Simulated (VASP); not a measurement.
Here is a VASP 6.6.1 calculation.

The input INCAR:

```
PREC     = Accurate       # precision mode
ENCUT    = 500            # plane-wave cutoff, eV
EDIFF    = 1E-6           # SCF threshold, eV
ISMEAR   = 0              # smearing method
SIGMA    = 0.2            # smearing width, eV
LREAL    = F              # projectors in reciprocal space
LASPH    = T              # aspherical terms in the spheres
NELM     = 120            # most SCF steps
ALGO     = Normal         # electronic algorithm
ISIF     = 2              # what is computed and relaxed
LWAVE    = F              # write WAVECAR
LCHARG   = F              # write CHGCAR
GGA      = PE             # functional
NBANDS   = 43             # bands
GGA_COMPAT= F
```

The input KPOINTS:

```
regular mesh
0
Gamma
  4 4 3
```

POSCAR

```
Sn2Ge3
1.0
    5.3371814391      0.0000000000      0.0000000000
   -2.6685907196      4.6221347109      0.0000000000
    0.0000000000      0.0000000000      7.2117858347
Sn Ge
2 3
Direct
    0.3333333333      0.6666666667      0.5000000000
    0.6666666667      0.3333333333      0.5000000000
    0.0000000000      0.0000000000      0.5000000000
    0.0000000000      0.0000000000      0.8382271399
    0.0000000000      0.0000000000      0.1617728601
```

Potentials or basis: VASP PAW PBE potentials, release 64 (Sn_d, Ge_d).

Launch:

```console
$ cat potpaw_PBE.64/Sn_d/POTCAR potpaw_PBE.64/Ge_d/POTCAR > POTCAR
$ mpirun -np 1 vasp_std > vasp.out
```

What does it give for the band gap on the k mesh?

Zero (bands 35 and 36 overlap by 0.92 eV).

Predict the pressure.

0.3 GPa.

Stress tensor (GPa, compression positive):
```
0.19 0.00 0.00
0.00 0.19 0.00
0.00 0.00 0.48
```

Caveat: spin-orbit coupling is left out, which moves the levels of the heavy elements.

The PBE single point behind this (5 atoms in its input) took 60 s on one MPI rank of Intel Xeon 8481C. The host was shared with other jobs, which can slow a run.
